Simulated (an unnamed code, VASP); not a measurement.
WC in VASP and in the unnamed code

```xyz
8
Lattice="-1.4532 2.5171 2.8366 2.9065 0.0000 2.8366 2.9065 5.0342 0.0000" Properties=species:S:1:pos:R:3 pbc="T T T"
W     0.0000    0.0000    0.0000
W     1.4532    2.5171    0.0000
W     1.4532    2.5171    2.8366
W     2.9065    5.0342    2.8366
C     1.4533    0.8390    1.4183
C     2.9065    3.3561    1.4183
C     2.9065    3.3561    4.2549
C     4.3598    5.8732    4.2549
```

Alike in both runs: task electric field gradients; functional PBEsol; k mesh 9 × 9 × 7; occupations fermi-dirac, width 0.05 eV; no spin polarisation.

```csv
,VASP,unnamed code
version,VASP 6.6.1,unnamed code
potentials or method,"VASP PAW PBE potentials, release 64 (W_sv, C)","plane-wave PAW, scalar-relativistic"
plane-wave cutoff (eV),520,420
valence electrons in the cell,72,72
```

|  | VASP | unnamed code | unnamed code less VASP |
| --- | --- | --- | --- |
| rms of the force components (eV/Å) | 0.003 | 0.003 | +0.0001 |
| size of Vzz on the site where it differs most (V/Å²) | 139.7 | 135.5 | -4.16 |

VASP's potentials were made for PBE, not for PBEsol, and the unnamed code warns of the same on its side. Atom by atom the forces differ by 0.000 eV/Å (rms over components).

Spin-orbit coupling is off throughout.

How long it took:

|  | VASP | unnamed code |
| --- | --- | --- |
| wall time | not given | 88 s |
| run on | 1 core | 4 threads |
| processor | Intel Xeon 8481C | Intel Xeon Platinum 8259CL (Skylake/Cascade Lake) |
| launch command | `mpirun -np 1 vasp_std > vasp.out` | `dft run input.yaml --threads 4 --pin off --max-ram 14336MiB --backend cpu --events-out ev --progress --plain --runs-dir out` |

Each time is that of a single run on a host shared with other jobs, which can slow it. A time includes anything else that the run computed. The unnamed code was a development build.
